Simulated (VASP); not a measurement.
# Cd3Te2 (Pm-3m) in VASP: single point with PBE

Aim: the single point of Cd3Te2 with PBE.

Program: VASP 6.6.1. These are calculated values, not measurements. Logs are shortened: lines on timing, memory, paths and dates and some standing lists are left out, and cuts for length are marked.

### 1 The cell of the first run

It takes space group Pm-3m (No. 221, cubic). The conventional cell has a = 5.586 Å, b = 5.586 Å, c = 5.586 Å, α = 90.00°, β = 90.00°, γ = 90.00°. Cd (site symmetry 4/mmm) has 2 Te at 2.79 Å within 3.7 Å. Within 3.7 Å of Te (site symmetry m-3m) lie 6 Cd at 2.79 Å. Te (site symmetry m-3m) has 12 Cd at 3.95 Å and 8 Te at 4.84 Å within 5.2 Å.

The cell was generated, and may not be a known phase.

### 2 Single point, PBE

INCAR reads:

```
SYSTEM = Cd3Te2
PREC = Accurate
ENCUT = 500
EDIFF = 1E-6
ISMEAR = 0
SIGMA = 0.2
LREAL = .False.
LASPH = .True.
NELM = 120
ALGO = Normal
ISIF = 2
LWAVE = .False.
LCHARG = .True.
GGA = PE
LELF = .True.
LVHAR = .True.
NBANDS = 32
GGA_COMPAT = .False.
```

KPOINTS reads:

```
Automatic mesh
0
Gamma
  3 3 3
  0 0 0
```

POSCAR reads:

```
Cd3Te2
1.0
    5.5860003008      0.0000000000      0.0000000000
    0.0000000000      5.5860003008      0.0000000000
    0.0000000000      0.0000000000      5.5860003008
Cd Te
3 2
Direct
    0.0000000000      0.5000000000      0.5000000000
    0.5000000000      0.0000000000      0.5000000000
    0.5000000000      0.5000000000      0.0000000000
    0.5000000000      0.5000000000      0.5000000000
    0.0000000000      0.0000000000      0.0000000000
```

Potentials or basis: VASP PAW PBE potentials, release 64 (Cd, Te).

Started as:

```console
$ cat potpaw_PBE.64/Cd/POTCAR potpaw_PBE.64/Te/POTCAR > POTCAR
$ mpirun -np 1 vasp_std > vasp.out
```

OUTCAR:

```text
SYSTEM = Cd3Te2
   PREC = Accurate
   ENCUT = 500
   EDIFF = 1E-6
   ISMEAR = 0
   LREAL = .False.
   LASPH = .True.
   NELM = 120
   ISIF = 2
   GGA = PE

 ion  position               nearest neighbor table
   1  0.000  0.500  0.500-   4 2.79   4 2.79
   2  0.500  0.000  0.500-   4 2.79   4 2.79
   3  0.500  0.500  0.000-   4 2.79   4 2.79
   4  0.500  0.500  0.500-   1 2.79   2 2.79   3 2.79   3 2.79   2 2.79   1 2.79
   5  0.000  0.000  0.000-

  LATTYP: Found a simple cubic cell.
 ALAT       =     5.5860003008

  Lattice vectors:

 A1 = (   5.5860003008,   0.0000000000,   0.0000000000)
 A2 = (   0.0000000000,   5.5860003008,   0.0000000000)
 A3 = (   0.0000000000,   0.0000000000,   5.5860003008)

Analysis of symmetry for initial positions (statically):
=====================================================================
 Subroutine PRICEL returns:
 Original cell was already a primitive cell.

 Routine SETGRP: Setting up the symmetry group for a
 simple cubic supercell.

 Subroutine GETGRP returns: Found 48 space group operations
 (whereof 48 operations were pure point group operations)
 out of a pool of 48 trial point group operations.

The static configuration has the point symmetry O_h .

Analysis of symmetry for dynamics (positions and initial velocities):
=====================================================================
 Subroutine PRICEL returns:
 Original cell was already a primitive cell.

 Routine SETGRP: Setting up the symmetry group for a
 simple cubic supercell.

 Subroutine GETGRP returns: Found 48 space group operations
 (whereof 48 operations were pure point group operations)
 out of a pool of 48 trial point group operations.

The dynamic configuration has the point symmetry O_h .

 Subroutine INISYM returns: Found 48 space group operations
 (whereof 48 operations are pure point group operations),
 and found     1 'primitive' translations

----------------------------------------------------------------------------------------

                                     Primitive cell

  volume of cell :     174.3022

  direct lattice vectors                    reciprocal lattice vectors
     5.586000301  0.000000000  0.000000000     0.179018966  0.000000000  0.000000000
     0.000000000  5.586000301  0.000000000     0.000000000  0.179018966  0.000000000
     0.000000000  0.000000000  5.586000301     0.000000000  0.000000000  0.179018966

  length of vectors
     5.586000301  5.586000301  5.586000301     0.179018966  0.179018966  0.179018966

  position of ions in fractional coordinates (direct lattice)
     0.000000000  0.500000000  0.500000000
     0.500000000  0.000000000  0.500000000
     0.500000000  0.500000000  0.000000000
     0.500000000  0.500000000  0.500000000
     0.000000000  0.000000000  0.000000000

  ion indices of the primitive-cell ions
   primitive index   ion index
                 1           1
                 2           2
                 3           3
                 4           4
                 5           5

----------------------------------------------------------------------------------------

 KPOINTS: Automatic mesh

Automatic generation of k-mesh.
 Grid dimensions read from file:
 generate k-points for:    3    3    3

 Generating k-lattice:

  Cartesian coordinates                     Fractional coordinates (reciprocal lattice)
     0.059672989  0.000000000  0.000000000     0.333333333  0.000000000  0.000000000
     0.000000000  0.059672989  0.000000000     0.000000000  0.333333333  0.000000000
     0.000000000  0.000000000  0.059672989     0.000000000  0.000000000  0.333333333

  Length of vectors
     0.059672989  0.059672989  0.059672989

  Shift w.r.t. Gamma in fractional coordinates (k-lattice)
     0.000000000  0.000000000  0.000000000

 Subroutine IBZKPT returns following result:
 ===========================================

 Found      4 irreducible k-points:

 Following reciprocal coordinates:
            Coordinates               Weight
  0.000000  0.000000  0.000000      1.000000
  0.333333  0.000000  0.000000      6.000000
  0.333333  0.333333  0.000000     12.000000
  0.333333  0.333333  0.333333      8.000000
   k-points           NKPTS =      4   k-points in BZ     NKDIM =      4   number of bands    NBANDS=     32
   number of dos      NEDOS =    301   number of ions     NIONS =      5
   total plane-waves  NPLWV =  74088
   dimension x,y,z NGX =    42 NGY =   42 NGZ =   42
   dimension x,y,z NGXF=    84 NGYF=   84 NGZF=   84
   ions per type =               3   2
   NGX,Y,Z   is equivalent  to a cutoff of  12.50, 12.50, 12.50 a.u.
   NGXF,Y,Z  is equivalent  to a cutoff of  25.00, 25.00, 25.00 a.u.
 SYSTEM =  Cd3Te2
   PREC   = accura    normal or accurate (medium, high low for compatibility)
   ISTART =      0    job   : 0-new  1-cont  2-samecut
   ICHARG =      2    charge: 1-file 2-atom 10-const
   ISPIN  =      1    spin polarized calculation?
   LNONCOLLINEAR =      F non collinear calculations
   LSORBIT =      F    spin-orbit coupling
   LASPH  =      T    aspherical Exc in radial PAW
   ENCUT  =  500.0 eV  36.75 Ry    6.06 a.u.  10.18 10.18 10.18*2*pi/ulx,y,z
   NELM   =    120;   NELMIN=  2; NELMDL= -5     # of ELM steps
   EDIFF  = 0.1E-05   stopping-criterion for ELM
   LREAL  =      F    real-space projection
   EDIFFG = 0.1E-04   stopping-criterion for IOM
   NSW    =      0    number of steps for IOM
   IBRION =     -1    ionic relax: 0-MD 1-quasi-New 2-CG
   NFREE  =      0    steps in history (QN), initial steepest desc. (CG)
   ISIF   =      2    stress and relaxation
   ISYM   =      2    0-nonsym 1-usesym 2-fastsym
   POTIM  = 0.5000    time-step for ionic-motion
   TEBEG  =    0.0;   TEEND  =   0.0 temperature during run
   PSTRESS=    0.0 pullay stress
   NELECT =      48.0000    total number of electrons
   NUPDOWN=      -1.0000    fix difference up-down
   EMIN   =  10.00;   EMAX   =-10.00  energy-range for DOS
   EFERMI =   0.00;   METHOD = LEGACY
   ISMEAR =     0;   SIGMA  =   0.20  broadening in eV -4-tet -1-fermi 0-gaus
   EFERMI_NEDOS =   21; number of points for ismear=-14 and -15
   IALGO  =     38    algorithm
   IMIX   =      4    mixing-type and parameters
     AMIX     =   0.40;   BMIX     =  1.00
     AMIX_MAG =   1.60;   BMIX_MAG =  1.00
  volume/ion in A,a.u.               =      34.86       235.25
  Fermi-wavevector in a.u.,A,eV,Ry     =   1.065093  2.012734 15.434770  1.134424
  Thomas-Fermi vector in A             =   2.200633
   LORBIT       =      0    0 simple, 1 ext, 2 COOP (PROOUT), +10 PAW based schemes
   GGA     = PE    functional components
   LHFCALC =     F    Hartree Fock is set to
   AEXX    =    0.0000 exact exchange contribution
   IVDW    =     0    specifies the selected vdW correction
   LEPSILON=     F    determine dielectric tensor
   LRPA    =     F    only Hartree local field effects (RPA)
 non-spin polarized calculation
 Gauss-broadening in eV      SIGMA  =   0.20
  energy-cutoff  :      500.00
  volume of cell :      174.30
 maximum number of plane-waves:      4438
 NGX is ok and might be reduce to    42

 number of electron      48.0000009 magnetization

 Free energy of the ion-electron system (eV)
  ---------------------------------------------------
  ext. energy  EPLUGINS =         0.00000000
  ---------------------------------------------------
  free energy    TOTEN  =        -7.37662508 eV

  energy without entropy =       -7.33568501  energy(sigma->0) =       -7.35615505

 E-fermi :   2.9961     XC(G=0):  -8.6969

 val. band max:        2.8642640661   @ k =   0.3333   0.0000   0.0000
 cond. band min:       3.2262629818   @ k =   0.3333   0.3333   0.3333
 fundamental gap:      0.3619989157
 Fermi energy:         2.9961004039

 k-point     1 :       0.0000    0.0000    0.0000
  band No.  band energies     occupation
      1     -11.0265      2.00000
      2      -7.2514      2.00000
      3      -6.7348      2.00000
      4      -6.7348      2.00000
      5      -6.7348      2.00000
      6      -6.7049      2.00000
[... 24 lines left out ...]
     31       7.4691      0.00000
     32       7.4691      0.00000

 k-point     2 :       0.3333    0.0000    0.0000
  band No.  band energies     occupation
      1     -10.8638      2.00000
      2      -7.1785      2.00000
      3      -6.9738      2.00000
      4      -6.7302      2.00000
      5      -6.7040      2.00000
      6      -6.6836      2.00000
[... 24 lines left out ...]
     31       6.3610      0.00000
     32       6.3610      0.00000

 k-point     3 :       0.3333    0.3333    0.0000
  band No.  band energies     occupation
      1     -10.6881      2.00000
      2      -7.1497      2.00000
      3      -7.0377      2.00000
      4      -6.9754      2.00000
      5      -6.7248      2.00000
      6      -6.6481      2.00000
[... 24 lines left out ...]
     31       6.6911      0.00000
     32       8.3471      0.00000

 k-point     4 :       0.3333    0.3333    0.3333
  band No.  band energies     occupation
      1     -10.4942      2.00000
      2      -7.1713      2.00000
      3      -7.0795      2.00000
      4      -7.0795      2.00000
      5      -6.9043      2.00000
      6      -6.6193      2.00000
[... 24 lines left out ...]
     31       7.6863      0.00000
     32       8.2788      0.00000

------------------------ aborting loop because EDIFF is reached ----------------------------------------

  FORCE on cell =-STRESS in cart. coord.  units (eV):
  Direction    XX          YY          ZZ          XY          YZ          ZX
  --------------------------------------------------------------------------------------
  -------------------------------------------------------------------------------------
  Total        0.4905026      0.4905026      0.4905026      0.0000000      0.0000000      0.0000000
  in kB        4.5086757      4.5086757      4.5086757      0.0000000      0.0000000      0.0000000
  external PRESSURE =       4.5086757 kB  Pullay stress =       0.0000000 kB

 VOLUME and BASIS-vectors are now :
 -----------------------------------------------------------------------------
  energy-cutoff  :      500.00
  volume of cell :      174.30
      direct lattice vectors                 reciprocal lattice vectors
     5.586000301  0.000000000  0.000000000     0.179018966  0.000000000  0.000000000
     0.000000000  5.586000301  0.000000000     0.000000000  0.179018966  0.000000000
     0.000000000  0.000000000  5.586000301     0.000000000  0.000000000  0.179018966

 POSITION                                       TOTAL-FORCE (eV/Angst)
 -----------------------------------------------------------------------------------
      0.00000      2.79300      2.79300         0.000000      0.000000      0.000000
      2.79300      0.00000      2.79300         0.000000      0.000000      0.000000
      2.79300      2.79300      0.00000         0.000000      0.000000      0.000000
      2.79300      2.79300      2.79300         0.000000      0.000000      0.000000
      0.00000      0.00000      0.00000         0.000000      0.000000      0.000000
 -----------------------------------------------------------------------------------
    total drift:                                0.000000     -0.000000      0.000000

  FREE ENERGIE OF THE ION-ELECTRON SYSTEM (eV)
  ---------------------------------------------------
  free  energy   TOTEN  =        -7.3766250770 eV

  energy  without entropy=       -7.3356850147  energy(sigma->0) =       -7.35615505
```

It took 68 s on 1 thread of Intel Xeon 8481C, shared host; peak memory 0.25 GiB.

What came out:

```yaml
Free_energy: -7.3766 eV
Pressure: 0.5 GPa
Band_gap_on_the_k_mesh: zero (bands 24 and 25 overlap by 1.64 eV)
```

Caveat: the k points lie up to 0.37 Å⁻¹ apart, too coarse for converged energies and pressures of a metal; spin-orbit coupling is left out, which moves the levels of the heavy elements.

The gap in the log of VASP goes by the Fermi energy; the results here count the filled bands.